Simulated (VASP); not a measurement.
# CoSbH4 (Cmmm) in VASP: a series of runs

Runs on CoSbH4. Level: PBE. Tasks: single point, relaxation of cell and atoms.

Program: VASP 6.6.1. These are calculated values, not measurements. Logs are shortened: lines on timing, memory, paths and dates and some standing lists are left out, and cuts for length are marked.

### Step 1. The cell of the first run

The structure is orthorhombic, space group Cmmm (No. 65). Conventional cell: a = 5.247 Å, b = 5.368 Å, c = 5.174 Å, α = 90.00°, β = 90.00°, γ = 90.00°. Within 2.1 Å of Co (site symmetry mmm) lie 4 H at 1.59 Å. Sb (site symmetry mmm) has 4 Co at 2.62 to 2.68 Å and 16 H at 2.66 to 3.42 Å within 3.5 Å. Within 1.2 Å of H (site symmetry m) lie 1 H at 0.88 Å.

### Step 2. Single point, PBE

INCAR

```
PREC = Accurate
ENCUT = 690
EDIFF = 1E-6
ISMEAR = 0
SIGMA = 0.1
LREAL = False
LASPH = True
NELM = 120
ALGO = Normal
ISIF = 2
LWAVE = False
LCHARG = False
GGA = PE
NBANDS = 27
GGA_COMPAT = False
```

KPOINTS

```
Automatic mesh
0
Gamma
  8 8 6
```

POSCAR

```
CoSbH4
1.0
    2.6233523801     -2.6839923611      0.0000000000
    2.6233523801      2.6839923611      0.0000000000
    0.0000000000      0.0000000000      5.1738485257
Co Sb H
1 1 4
Direct
    0.5000000000      0.5000000000      0.5000000000
    0.0000000000      0.0000000000      0.5000000000
    0.5840638771      0.5840638771      0.7952999599
    0.4159361229      0.4159361229      0.7952999599
    0.4159361229      0.4159361229      0.2047000401
    0.5840638771      0.5840638771      0.2047000401
```

Potentials or basis: VASP PAW PBE potentials, release 64 (Co_sv, Sb_d_GW, H).

The run is started by

```sh
$ cat potpaw_PBE.64/Co_sv/POTCAR potpaw_PBE.64/Sb_d_GW/POTCAR potpaw_PBE.64/H/POTCAR > POTCAR
$ mpirun -np 1 vasp_std > vasp.out
```

OUTCAR:

```text
PREC = Accurate
   ENCUT = 690
   EDIFF = 1E-6
   ISMEAR = 0
   LREAL = False
   LASPH = True
   NELM = 120
   ISIF = 2
   GGA = PE

 ion  position               nearest neighbor table
   1  0.500  0.500  0.500-   3 1.59   4 1.59   5 1.59   6 1.59   2 2.62   2 2.62   2 2.68   2 2.68

   2  0.000  0.000  0.500-   1 2.62   1 2.62   1 2.68   1 2.68
   3  0.584  0.584  0.795-   4 0.88   1 1.59
   4  0.416  0.416  0.795-   3 0.88   1 1.59
   5  0.416  0.416  0.205-   6 0.88   1 1.59
   6  0.584  0.584  0.205-   5 0.88   1 1.59

  LATTYP: Found a base centered orthorhombic cell.
 ALAT       =     5.2467047602
 B/A-ratio  =     1.0231154539
 C/A-ratio  =     0.9861139062

  Lattice vectors:

 A1 = (   2.6233523801,  -2.6839923611,   0.0000000000)
 A2 = (   2.6233523801,   2.6839923611,   0.0000000000)
 A3 = (   0.0000000000,   0.0000000000,   5.1738485257)

Analysis of symmetry for initial positions (statically):
=====================================================================
 Subroutine PRICEL returns:
 Original cell was already a primitive cell.

 Routine SETGRP: Setting up the symmetry group for a
 base centered orthorhombic supercell.

 Subroutine GETGRP returns: Found  8 space group operations
 (whereof  8 operations were pure point group operations)
 out of a pool of  8 trial point group operations.

The static configuration has the point symmetry D_2h.

Analysis of symmetry for dynamics (positions and initial velocities):
=====================================================================
 Subroutine PRICEL returns:
 Original cell was already a primitive cell.

 Routine SETGRP: Setting up the symmetry group for a
 base centered orthorhombic supercell.

 Subroutine GETGRP returns: Found  8 space group operations
 (whereof  8 operations were pure point group operations)
 out of a pool of  8 trial point group operations.

The dynamic configuration has the point symmetry D_2h.

 Subroutine INISYM returns: Found  8 space group operations
 (whereof  8 operations are pure point group operations),
 and found     1 'primitive' translations

----------------------------------------------------------------------------------------

                                     Primitive cell

  volume of cell :      72.8587

  direct lattice vectors                    reciprocal lattice vectors
     2.623352380 -2.683992361  0.000000000     0.190595821 -0.186289651  0.000000000
     2.623352380  2.683992361  0.000000000     0.190595821  0.186289651  0.000000000
     0.000000000  0.000000000  5.173848526     0.000000000  0.000000000  0.193279721

  length of vectors
     3.753104409  3.753104409  5.173848526     0.266515667  0.266515667  0.193279721

  position of ions in fractional coordinates (direct lattice)
     0.500000000  0.500000000  0.500000000
     0.000000000  0.000000000  0.500000000
     0.584063877  0.584063877  0.795299960
     0.415936123  0.415936123  0.795299960
     0.415936123  0.415936123  0.204700040
     0.584063877  0.584063877  0.204700040

  ion indices of the primitive-cell ions
   primitive index   ion index
                 1           1
                 2           2
                 3           3
                 4           4
                 5           5
                 6           6

----------------------------------------------------------------------------------------

 KPOINTS: Automatic mesh

Automatic generation of k-mesh.
 Grid dimensions read from file:
 generate k-points for:    8    8    6

 Generating k-lattice:

  Cartesian coordinates                     Fractional coordinates (reciprocal lattice)
     0.023824478 -0.023286206  0.000000000     0.125000000  0.000000000  0.000000000
     0.023824478  0.023286206  0.000000000     0.000000000  0.125000000  0.000000000
     0.000000000  0.000000000  0.032213287     0.000000000  0.000000000  0.166666667

  Length of vectors
     0.033314458  0.033314458  0.032213287

  Shift w.r.t. Gamma in fractional coordinates (k-lattice)
     0.000000000  0.000000000  0.000000000

 Subroutine IBZKPT returns following result:
 ===========================================

 Found     84 irreducible k-points:

 Following reciprocal coordinates:
            Coordinates               Weight
  0.000000  0.000000  0.000000      1.000000
  0.125000 -0.000000  0.000000      4.000000
  0.250000 -0.000000  0.000000      4.000000
  0.375000 -0.000000  0.000000      4.000000
  0.500000 -0.000000  0.000000      2.000000
  0.125000  0.125000  0.000000      2.000000
[... 16 lines left out ...]
  0.125000 -0.000000  0.166667      8.000000
  0.250000 -0.000000  0.166667      8.000000
 [... further k-points ...]
   k-points           NKPTS =     84   k-points in BZ     NKDIM =     84   number of bands    NBANDS=     27
   number of dos      NEDOS =    301   number of ions     NIONS =      6
   total plane-waves  NPLWV =  49152
   dimension x,y,z NGX =    32 NGY =   32 NGZ =   48
   dimension x,y,z NGXF=    64 NGYF=   64 NGZF=   96
   ions per type =               1   1   4
   NGX,Y,Z   is equivalent  to a cutoff of  14.17, 14.17, 15.42 a.u.
   NGXF,Y,Z  is equivalent  to a cutoff of  28.35, 28.35, 30.85 a.u.
 SYSTEM =  unknown system
   PREC   = accura    normal or accurate (medium, high low for compatibility)
   ISTART =      0    job   : 0-new  1-cont  2-samecut
   ICHARG =      2    charge: 1-file 2-atom 10-const
   ISPIN  =      1    spin polarized calculation?
   LNONCOLLINEAR =      F non collinear calculations
   LSORBIT =      F    spin-orbit coupling
   LASPH  =      T    aspherical Exc in radial PAW
   ENCUT  =  690.0 eV  50.71 Ry    7.12 a.u.   8.04  8.04 11.08*2*pi/ulx,y,z
   NELM   =    120;   NELMIN=  2; NELMDL= -5     # of ELM steps
   EDIFF  = 0.1E-05   stopping-criterion for ELM
   LREAL  =      F    real-space projection
   EDIFFG = 0.1E-04   stopping-criterion for IOM
   NSW    =      0    number of steps for IOM
   IBRION =     -1    ionic relax: 0-MD 1-quasi-New 2-CG
   NFREE  =      0    steps in history (QN), initial steepest desc. (CG)
   ISIF   =      2    stress and relaxation
   ISYM   =      2    0-nonsym 1-usesym 2-fastsym
   POTIM  = 0.5000    time-step for ionic-motion
   TEBEG  =    0.0;   TEEND  =   0.0 temperature during run
   PSTRESS=    0.0 pullay stress
   NELECT =      36.0000    total number of electrons
   NUPDOWN=      -1.0000    fix difference up-down
   EMIN   =  10.00;   EMAX   =-10.00  energy-range for DOS
   EFERMI =   0.00;   METHOD = LEGACY
   ISMEAR =     0;   SIGMA  =   0.10  broadening in eV -4-tet -1-fermi 0-gaus
   EFERMI_NEDOS =   21; number of points for ismear=-14 and -15
   IALGO  =     38    algorithm
   IMIX   =      4    mixing-type and parameters
     AMIX     =   0.40;   BMIX     =  1.00
     AMIX_MAG =   1.60;   BMIX_MAG =  1.00
  volume/ion in A,a.u.               =      12.14        81.95
  Fermi-wavevector in a.u.,A,eV,Ry     =   1.294241  2.445761 22.790569  1.675060
  Thomas-Fermi vector in A             =   2.425836
   LORBIT       =      0    0 simple, 1 ext, 2 COOP (PROOUT), +10 PAW based schemes
   GGA     = PE    functional components
   LHFCALC =     F    Hartree Fock is set to
   AEXX    =    0.0000 exact exchange contribution
   IVDW    =     0    specifies the selected vdW correction
   LEPSILON=     F    determine dielectric tensor
   LRPA    =     F    only Hartree local field effects (RPA)
 non-spin polarized calculation
 Gauss-broadening in eV      SIGMA  =   0.10
  energy-cutoff  :      690.00
  volume of cell :       72.86
 maximum number of plane-waves:      3028
   NGX = 17   NGY = 17   NGZ = 23

 number of electron      35.9999978 magnetization

 Free energy of the ion-electron system (eV)
  ---------------------------------------------------
  ext. energy  EPLUGINS =         0.00000000
  ---------------------------------------------------
  free energy    TOTEN  =       -23.04450452 eV

  energy without entropy =      -23.02914028  energy(sigma->0) =      -23.03682240

 E-fermi :   3.3942     XC(G=0):  -8.9872

 val. band max:        3.3778043083   @ k =   0.1250  -0.0000   0.0000
 cond. band min:       3.3976737387   @ k =   0.1250   0.1250   0.3333
 fundamental gap:      0.0198694305
 Fermi energy:         3.3941549906

 k-point     1 :       0.0000    0.0000    0.0000
  band No.  band energies     occupation
      1     -91.5273      2.00000
      2     -55.2622      2.00000
      3     -54.7474      2.00000
      4     -54.5508      2.00000
      5     -25.6475      2.00000
      6     -25.6228      2.00000
[... 19 lines left out ...]
     26      12.9526      0.00000
     27      13.8771      0.00000

 k-point     2 :       0.1250   -0.0000    0.0000
  band No.  band energies     occupation
      1     -91.5273      2.00000
      2     -55.2622      2.00000
      3     -54.7474      2.00000
      4     -54.5509      2.00000
      5     -25.6464      2.00000
      6     -25.6232      2.00000
[... 19 lines left out ...]
     26      13.0413      0.00000
     27      13.4714      0.00000

 k-point     3 :       0.2500   -0.0000    0.0000
  band No.  band energies     occupation
      1     -91.5273      2.00000
      2     -55.2622      2.00000
      3     -54.7477      2.00000
      4     -54.5511      2.00000
      5     -25.6439      2.00000
      6     -25.6243      2.00000
[... 19 lines left out ...]
     26      12.6131      0.00000
     27      12.6923      0.00000

 k-point     4 :       0.3750   -0.0000    0.0000
  band No.  band energies     occupation
      1     -91.5273      2.00000
      2     -55.2621      2.00000
      3     -54.7480      2.00000
      4     -54.5514      2.00000
      5     -25.6418      2.00000
      6     -25.6257      2.00000
[... 19 lines left out ...]
     26      12.1629      0.00000
     27      14.1617      0.00000

 k-point     5 :       0.5000   -0.0000    0.0000
  band No.  band energies     occupation
      1     -91.5273      2.00000
      2     -55.2622      2.00000
      3     -54.7481      2.00000
      4     -54.5515      2.00000
      5     -25.6410      2.00000
      6     -25.6263      2.00000
[... 19 lines left out ...]
     26      11.4857      0.00000
     27      14.6777      0.00000

 k-point     6 :       0.1250    0.1250    0.0000
  band No.  band energies     occupation
      1     -91.5273      2.00000
      2     -55.2622      2.00000
      3     -54.7477      2.00000
      4     -54.5510      2.00000
      5     -25.6454      2.00000
      6     -25.6236      2.00000
[... 444 lines left out ...]
      1     -91.5272      2.00000
      2     -55.2619      2.00000
      3     -54.7485      2.00000
      4     -54.5520      2.00000
      5     -25.6353      2.00000
      6     -25.6285      2.00000
[... 19 lines left out ...]
     26       9.8275      0.00000
     27      17.1284      0.00000

 k-point    22 :       0.0000    0.0000    0.1667
  band No.  band energies     occupation
      1     -91.5273      2.00000
      2     -55.2623      2.00000
      3     -54.7473      2.00000
      4     -54.5508      2.00000
      5     -25.6474      2.00000
      6     -25.6228      2.00000
[... 19 lines left out ...]
     26      12.4602      0.00000
     27      13.3164      0.00000

 k-point    23 :       0.1250   -0.0000    0.1667
  band No.  band energies     occupation
      1     -91.5273      2.00000
      2     -55.2622      2.00000
      3     -54.7474      2.00000
      4     -54.5509      2.00000
      5     -25.6463      2.00000
      6     -25.6232      2.00000
[... 19 lines left out ...]
     26      12.3984      0.00000
     27      13.9640      0.00000

 k-point    24 :       0.2500   -0.0000    0.1667
  band No.  band energies     occupation
      1     -91.5273      2.00000
      2     -55.2622      2.00000
      3     -54.7477      2.00000
      4     -54.5511      2.00000
      5     -25.6438      2.00000
      6     -25.6244      2.00000
[... 19 lines left out ...]
     26      12.6215      0.00000
     27      12.8958      0.00000

 [... further k-points ...]

------------------------ aborting loop because EDIFF is reached ----------------------------------------

  FORCE on cell =-STRESS in cart. coord.  units (eV):
  Direction    XX          YY          ZZ          XY          YZ          ZX
  --------------------------------------------------------------------------------------
  -------------------------------------------------------------------------------------
  Total       -0.1200710     -0.0957224     -0.1335526      0.0000000      0.0000000      0.0000000
  in kB       -2.6403844     -2.1049532     -2.9368461      0.0000000      0.0000000      0.0000000
  external PRESSURE =      -2.5607279 kB  Pullay stress =       0.0000000 kB

 VOLUME and BASIS-vectors are now :
 -----------------------------------------------------------------------------
  energy-cutoff  :      690.00
  volume of cell :       72.86
      direct lattice vectors                 reciprocal lattice vectors
     2.623352380 -2.683992361  0.000000000     0.190595821 -0.186289651  0.000000000
     2.623352380  2.683992361  0.000000000     0.190595821  0.186289651  0.000000000
     0.000000000  0.000000000  5.173848526     0.000000000  0.000000000  0.193279721

 POSITION                                       TOTAL-FORCE (eV/Angst)
 -----------------------------------------------------------------------------------
      2.62335      0.00000      2.58692         0.000000      0.000000      0.000000
      0.00000      0.00000      2.58692         0.000000     -0.000000      0.000000
      3.06441      0.00000      4.11476        -0.007389     -0.000000     -0.003802
      2.18229      0.00000      4.11476         0.007389     -0.000000     -0.003802
      2.18229      0.00000      1.05909         0.007389     -0.000000      0.003802
      3.06441      0.00000      1.05909        -0.007389     -0.000000      0.003802
 -----------------------------------------------------------------------------------
    total drift:                                0.000000      0.000000     -0.000000

  FREE ENERGIE OF THE ION-ELECTRON SYSTEM (eV)
  ---------------------------------------------------
  free  energy   TOTEN  =       -23.0445045158 eV

  energy  without entropy=      -23.0291402844  energy(sigma->0) =      -23.03682240
```

Run time: 6.7 min. Hardware: 1 thread of Intel Xeon Platinum 8259CL at 2.50GHz (Skylake/Cascade Lake), shared host; peak memory 0.43 GiB.

What came out:

| Quantity | Value |
| --- | --- |
| Free energy | -23.0445 eV |
| Pressure | -0.3 GPa |
| Largest force | 0.008 eV/Å |
| Band gap on the k mesh | zero (bands 18 and 19 overlap by 0.99 eV) |

Forces on the atoms (eV/Å):
```
Co   0.000  0.000  0.000
Sb   0.000  0.000  0.000
H   -0.007  0.000 -0.004
H    0.007  0.000 -0.004
H    0.007  0.000  0.004
H   -0.007  0.000  0.004
```

Caveat: spin-orbit coupling is left out, which moves the levels of the heavy elements; the run has no spin polarisation. Spin polarisation is off, so any magnetic state and its effect on volume and gap are missing.

### Step 3. Single point, PBE

This run uses another cell than the first one, of 11.00 Å³/atom.

INCAR

```
PREC = Accurate
ENCUT = 690
EDIFF = 1E-6
ISMEAR = 0
SIGMA = 0.1
LREAL = F
LASPH = T
NELM = 120
ALGO = Normal
ISIF = 2
LWAVE = F
LCHARG = F
GGA = PE
NBANDS = 27
GGA_COMPAT = F
```

KPOINTS

```
regular mesh
0
Gamma
  8 8 8
```

POSCAR

```
CoSbH4
1.0
    2.4802423263     -2.8461683579      0.0000000000
    2.4802423263      2.8461683579      0.0000000000
    0.0000000000      0.0000000000      4.6766520827
Co Sb H
1 1 4
Direct
    0.5000000000      0.5000000000      0.5000000000
    0.0000000000      0.0000000000      0.5000000000
    0.3294644415      0.6705355585      0.7574562680
    0.6705355585      0.3294644415      0.7574562680
    0.3294644415      0.6705355585      0.2425437320
    0.6705355585      0.3294644415      0.2425437320
```

Potentials or basis: VASP PAW PBE potentials, release 64 (Co_sv, Sb_d_GW, H).

The run is started by

```sh
$ cat potpaw_PBE.64/Co_sv/POTCAR potpaw_PBE.64/Sb_d_GW/POTCAR potpaw_PBE.64/H/POTCAR > POTCAR
$ mpirun -np 1 vasp_std > vasp.out
```

Run time: 1.7 min. Hardware: 1 thread of Intel Xeon 6975P-C (Granite Rapids), shared host; peak memory 0.44 GiB.

It converged, with:

```
Free energy            : -22.7216 eV
Pressure               : -0.2 GPa
Band gap on the k mesh : zero (bands 18 and 19 overlap by 0.90 eV)
```

Forces on the atoms (eV/Å):
```
Co   0.000  0.000  0.000
Sb   0.000  0.000  0.000
H    0.000  0.002  0.001
H    0.000 -0.002  0.001
H    0.000  0.002 -0.001
H    0.000 -0.002 -0.001
```

Stress tensor (GPa, compression positive):
```
-0.19  0.00  0.00
 0.00 -0.30  0.00
 0.00  0.00 -0.21
```

Levels at points of the mesh, in eV from the Fermi level:
| k point | band 14 | band 15 | band 16 | band 17 | band 18 | band 19 | band 20 | band 21 | band 22 | band 23 |
| --- | --- | --- | --- | --- | --- | --- | --- | --- | --- | --- |
| (0.00, 0.00, 0.00) | -2.70 | -1.65 | -1.27 | -1.12 | 0.11 | 1.23 | 3.84 | 4.04 | 5.10 | 5.21 |
| (0.50, 0.00, 0.00) | -2.30 | -2.03 | -1.59 | -0.90 | -0.44 | 0.92 | 3.27 | 4.27 | 5.17 | 6.66 |
| (0.50, 0.50, 0.00) | -2.87 | -1.55 | -1.33 | -0.96 | -0.77 | -0.08 | 0.76 | 3.46 | 4.11 | 7.27 |
| (0.00, 0.00, 0.50) | -2.20 | -1.63 | -1.17 | -1.16 | 0.25 | 1.81 | 2.84 | 3.67 | 5.88 | 7.25 |
| (0.50, 0.00, 0.50) | -2.98 | -1.80 | -1.78 | -0.89 | 0.11 | 0.47 | 3.44 | 5.20 | 5.93 | 7.51 |
| (0.50, 0.50, 0.50) | -3.01 | -2.66 | -1.44 | -0.95 | -0.77 | -0.57 | 0.05 | 1.84 | 5.47 | 6.62 |

Caveat: spin-orbit coupling is left out, which moves the levels of the heavy elements; the run has no spin polarisation. Spin polarisation is off, so any magnetic state and its effect on volume and gap are missing.

[end of part 1 of 2]

The gap in the log of VASP goes by the Fermi energy; the results here count the filled bands.